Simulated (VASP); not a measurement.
# CoSi4 (P-43m) in VASP: a series of runs, part 2 of 2

VASP 6.6.1.

## 4. Single point, PBE

This run uses another cell than the first one, of 15.75 Å³/atom.

File INCAR:

```
PREC = Accurate ; ENCUT = 520
EDIFF = 1E-6 ; ISMEAR = 0
SIGMA = 0.1 ; LREAL = False
LASPH = True ; NELM = 80
ALGO = Normal ; ISIF = 2
LWAVE = False ; LCHARG = False
GGA = PE ; NBANDS = 20
```

File KPOINTS:

```
regular mesh
0
Gamma
  10 10 10
```

File POSCAR:

```
CoSi4
1.0
    4.2858878644      0.0000000000      0.0000000000
    0.0000000000      4.2858878644      0.0000000000
    0.0000000000      0.0000000000      4.2858878644
Co Si
1 4
Direct
    0.0000000000      0.0000000000      0.0000000000
    0.2927582082      0.2927582082      0.2927582082
    0.7072417918      0.7072417918      0.2927582082
    0.2927582082      0.7072417918      0.7072417918
    0.7072417918      0.2927582082      0.7072417918
```

Potentials or basis: VASP PAW PBE potentials, release 64 (Co, Si).

The run is started by

```
cat potpaw_PBE.64/Co/POTCAR potpaw_PBE.64/Si/POTCAR > POTCAR
mpirun -np 1 vasp_std > vasp.out
```

OUTCAR:

```text
PREC = Accurate
   ENCUT = 520
   EDIFF = 1E-6
   ISMEAR = 0
   LREAL = False
   LASPH = True
   NELM = 80
   ISIF = 2
   GGA = PE

 ion  position               nearest neighbor table
   1  0.000  0.000  0.000-   2 2.17   3 2.17   4 2.17   5 2.17
   2  0.293  0.293  0.293-   1 2.17   3 2.51   4 2.51   5 2.51   4 3.07   5 3.07   3 3.07   4 3.07
                             3 3.07   5 3.07
   3  0.707  0.707  0.293-   1 2.17   2 2.51   4 2.51   5 2.51   2 3.07   4 3.07   2 3.07   5 3.07
                             4 3.07   5 3.07
   4  0.293  0.707  0.707-   1 2.17   2 2.51   3 2.51   5 2.51   2 3.07   5 3.07   2 3.07   3 3.07
                             3 3.07   5 3.07
[... 760 lines left out ...]
  Total       -0.0094713     -0.0094713     -0.0094713     -0.0000000      0.0000000     -0.0000000
  in kB       -0.1927522     -0.1927522     -0.1927522     -0.0000000      0.0000000     -0.0000000
  external PRESSURE =      -0.1927522 kB  Pullay stress =       0.0000000 kB

 VOLUME and BASIS-vectors are now :
 -----------------------------------------------------------------------------
  energy-cutoff  :      520.00
  volume of cell :       78.73
      direct lattice vectors                 reciprocal lattice vectors
     4.285887864  0.000000000  0.000000000     0.233323883  0.000000000  0.000000000
     0.000000000  4.285887864  0.000000000     0.000000000  0.233323883  0.000000000
     0.000000000  0.000000000  4.285887864     0.000000000  0.000000000  0.233323883

 POSITION                                       TOTAL-FORCE (eV/Angst)
 -----------------------------------------------------------------------------------
      0.00000      0.00000      0.00000        -0.000000     -0.000000     -0.000000
      1.25473      1.25473      1.25473         0.011699      0.011699      0.011699
      3.03116      3.03116      1.25473        -0.011699     -0.011699      0.011699
      1.25473      3.03116      3.03116         0.011699     -0.011699     -0.011699
      3.03116      1.25473      3.03116        -0.011699      0.011699     -0.011699
 -----------------------------------------------------------------------------------
    total drift:                                0.000000      0.000000     -0.000000

  FREE ENERGIE OF THE ION-ELECTRON SYSTEM (eV)
  ---------------------------------------------------
  free  energy   TOTEN  =       -26.4153105702 eV

  energy  without entropy=      -26.3974991662  energy(sigma->0) =      -26.40640487
```

Run time: 86 s. Hardware: 1 thread of Intel Xeon 8259CL, shared host; peak memory 0.23 GiB.

What came out:

```
Free energy            : -26.4153 eV
Pressure               : 0.0 GPa
Largest force          : 0.020 eV/Å
Band gap on the k mesh : zero (an odd number of electrons rules out a gap without spin polarisation)
```

Forces in eV/Å, atoms in the order of the input:
```
Co   0.000  0.000  0.000
Si   0.012  0.012  0.012
Si  -0.012 -0.012  0.012
Si   0.012 -0.012 -0.012
Si  -0.012  0.012 -0.012
```

Caveat: the run has no spin polarisation.

## 5. Relaxation of cell and atoms, PBE, collinear spin, ferromagnetic start

File INCAR:

```
PREC     = Accurate       # precision mode
ENCUT    = 600            # plane-wave cutoff, eV
EDIFF    = 1E-6           # SCF threshold, eV
ISMEAR   = 0              # smearing method
SIGMA    = 0.1            # smearing width, eV
LREAL    = False          # projectors in reciprocal space
LASPH    = True           # aspherical terms in the spheres
NELM     = 150            # most SCF steps
ALGO     = Normal         # electronic algorithm
ISIF     = 3              # what is computed and relaxed
LWAVE    = False          # write WAVECAR
LCHARG   = False          # write CHGCAR
ISPIN    = 2              # spin polarisation
MAGMOM   = 3 0 0 0 0      # initial moments
LORBIT   = 11             # projections on sites
LMAXMIX  = 4              # l up to which the mixer works
GGA      = PE             # functional
IBRION   = 2              # ionic algorithm
NSW      = 90             # ionic steps
EDIFFG   = -0.04          # ionic threshold
```

File KPOINTS:

```
regular mesh
0
Gamma
  4 4 4
```

File POSCAR:

```
CoSi4
1.0
    4.2684656200      0.0000000000      0.0000000000
    0.0000000000      4.2684656200      0.0000000000
    0.0000000000      0.0000000000      4.2684656200
Co Si
1 4
Direct
    0.0000000000      0.0000000000      0.0000000000
    0.2500000000      0.2500000000      0.2500000000
    0.7500000000      0.7500000000      0.2500000000
    0.2500000000      0.7500000000      0.7500000000
    0.7500000000      0.2500000000      0.7500000000
```

The run is started by

```
cat potpaw_PBE.64/Co/POTCAR potpaw_PBE.64/Si/POTCAR > POTCAR
mpirun -np 1 vasp_std > vasp.out
```

It took 8.8 min on 1 thread of Intel Xeon 8259CL, shared host; peak memory 0.26 GiB.

The run converged. Its results:

| Quantity | Value |
| --- | --- |
| Free energy | -26.3017 eV |
| Relaxed volume | 15.89 Å³/atom |
| Relaxed cell | a = 4.299 Å, b = 4.299 Å, c = 4.299 Å, α = 90.00°, β = 90.00°, γ = 90.00° |
| Space group after relaxing (to 0.1 Å) | P-43m (No. 215) |
| Energy gained by relaxing | 836.0 meV/atom |
| Ionic steps | 10 |
| Pressure after relaxing | 0.0 GPa |
| Net moment | 0.00 μB per cell |
| Valence electrons inside the program's atomic spheres | Co 8.64; Si 1.57 |

Step by step:
```
step  energy change (eV)  largest force (eV/Å)  pressure (GPa)  volume (Å³)
   1              0.0000                7.8630           29.24        77.77
   2             -1.6077                0.3857          -15.60       114.29
   3             -3.4752                0.8043          -10.37        93.73
   4             -3.4932                0.9980           -8.11        92.60
   5             -3.4957                1.1011           -7.57        92.08
   6             -4.0472                0.7636           -3.62        83.78
   7             -4.1733                0.1467            1.55        78.44
   8             -4.1740                0.2107            0.93        78.87
   9             -4.1794                0.0616           -0.17        79.62
  10             -4.1798                0.0056            0.04        79.45
```

Final structure:
```yaml
crystal:
  lattice:
    - [4.29904, 0.00000, 0.00000]
    - [0.00000, 4.29904, 0.00000]
    - [0.00000, 0.00000, 4.29904]
  atoms:
    - { symbol: Co, position: [0.00000, 0.00000, 0.00000] }
    - { symbol: Si, position: [0.28988, 0.28988, 0.28988] }
    - { symbol: Si, position: [0.71012, 0.71012, 0.28988] }
    - { symbol: Si, position: [0.28988, 0.71012, 0.71012] }
    - { symbol: Si, position: [0.71012, 0.28988, 0.71012] }
```

Levels at points of the mesh, in eV from the Fermi level:
Spin up:
| k point | band 10 | band 11 | band 12 | band 13 | band 14 | band 15 |
| --- | --- | --- | --- | --- | --- | --- |
| (0.00, 0.00, 0.00) | -2.15 | -0.84 | -0.84 | 1.36 | 1.36 | 1.36 |
| (0.50, 0.00, 0.00) | -1.78 | -1.78 | -1.38 | -1.13 | -1.13 | 1.30 |
| (0.50, 0.50, 0.00) | -1.58 | -1.01 | -0.48 | -0.48 | 0.43 | 1.25 |
| (0.50, 0.50, 0.50) | -1.54 | -1.52 | -1.52 | -1.52 | 4.76 | 4.76 |
Spin down:
| k point | band 8 | band 9 | band 10 | band 11 | band 12 | band 13 | band 14 | band 15 | band 16 | band 17 |
| --- | --- | --- | --- | --- | --- | --- | --- | --- | --- | --- |
| (0.00, 0.00, 0.00) | -2.15 | -2.15 | -2.15 | -0.84 | -0.84 | 1.36 | 1.36 | 1.36 | 2.49 | 2.49 |
| (0.50, 0.00, 0.00) | -2.48 | -2.15 | -1.78 | -1.78 | -1.38 | -1.13 | -1.13 | 1.30 | 3.21 | 4.00 |
| (0.50, 0.50, 0.00) | -2.77 | -1.79 | -1.58 | -1.01 | -0.48 | -0.48 | 0.43 | 1.25 | 1.25 | 2.34 |
| (0.50, 0.50, 0.50) | -4.85 | -1.54 | -1.54 | -1.52 | -1.52 | -1.52 | 4.76 | 4.76 | 6.23 | 6.23 |

Caveat: the k points lie up to 0.37 Å⁻¹ apart in the final cell; the moments typed at the start vanished in this run.

## 6. Relaxation of cell and atoms, PBE

This run uses another cell than the first one, of 15.90 Å³/atom.

File INCAR:

```
PREC = Accurate ; ENCUT = 600
EDIFF = 1E-7 ; ISMEAR = 0
SIGMA = 0.1 ; LREAL = False
LASPH = True ; NELM = 100
ALGO = Normal ; ISIF = 3
LWAVE = False ; LCHARG = False
GGA = PE ; IBRION = 2
NSW = 100 ; EDIFFG = -0.01
```

File KPOINTS:

```
regular mesh
0
Gamma
  10 10 10
```

File POSCAR:

```
CoSi4
1.0
    4.2999515896      0.0000000000      0.0000000000
    0.0000000000      4.2999515896      0.0000000000
    0.0000000000      0.0000000000      4.2999515896
Co Si
1 4
Direct
    0.0000000000      0.0000000000      0.0000000000
    0.2897632193      0.2897632193      0.2897632193
    0.7102367807      0.7102367807      0.2897632193
    0.2897632193      0.7102367807      0.7102367807
    0.7102367807      0.2897632193      0.7102367807
```

Potentials or basis: VASP PAW PBE potentials, release 64 (Co, Si).

The run is started by

```
cat potpaw_PBE.64/Co/POTCAR potpaw_PBE.64/Si/POTCAR > POTCAR
mpirun -np 1 vasp_std > vasp.out
```

It took 7 min on 1 thread of Intel Xeon 8259CL, shared host; peak memory 0.27 GiB.

The run converged. Its results:

| Quantity | Value |
| --- | --- |
| Free energy | -26.4155 eV |
| Relaxed volume | 15.76 Å³/atom |
| Relaxed cell | a = 4.287 Å, b = 4.287 Å, c = 4.287 Å, α = 90.00°, β = 90.00°, γ = 90.00° |
| Space group after relaxing (to 0.1 Å) | P-43m (No. 215) |
| Energy gained by relaxing | 4.4 meV/atom |
| Ionic steps | 5 |
| Pressure after relaxing | -0.1 GPa |
| Largest force after relaxing | 0.005 eV/Å |
| Band gap on the k mesh | zero (an odd number of electrons rules out a gap without spin polarisation) |

Forces in eV/Å, atoms in the order of the input:
```
Co   0.000  0.000  0.000
Si   0.003  0.003  0.003
Si  -0.003 -0.003  0.003
Si   0.003 -0.003 -0.003
Si  -0.003  0.003 -0.003
```

Step by step:
```tsv
step	energy change (eV)	largest force (eV/Å)	pressure (GPa)	volume (Å³)
1	0.0000	0.4333	-0.69	79.50
2	-0.0220	0.0476	0.01	78.72
3	-0.0222	0.0046	0.12	78.63
4	-0.0222	0.0135	0.11	78.65
5	-0.0222	0.0046	-0.06	78.78
```

Final structure:
```xyz
5
Lattice="4.2869 0.0000 0.0000 0.0000 4.2869 0.0000 0.0000 0.0000 4.2869" Properties=species:S:1:pos:R:3 pbc="T T T"
Co    0.0000    0.0000    0.0000
Si    1.2555    1.2555    1.2555
Si    3.0314    3.0314    1.2555
Si    1.2555    3.0314    3.0314
Si    3.0314    1.2555    3.0314
```

Levels at points of the mesh, in eV from the Fermi level:
```
           k point  band 9  band 10  band 11  band 12  band 13  band 14  band 15  band 16
(0.00, 0.00, 0.00)   -1.92    -1.92    -0.61    -0.61     1.58     1.58     1.58     2.84
(0.50, 0.00, 0.00)   -1.90    -1.60    -1.60    -1.15    -0.85    -0.85     1.58     3.43
(0.50, 0.50, 0.00)   -1.55    -1.33    -0.77    -0.20    -0.20     0.71     1.55     1.55
(0.50, 0.50, 0.50)   -1.30    -1.30    -1.27    -1.27    -1.27     4.96     4.96     6.62
```

Caveat: the run has no spin polarisation. Spin polarisation is off, so any magnetic state and its effect on volume and gap are missing.
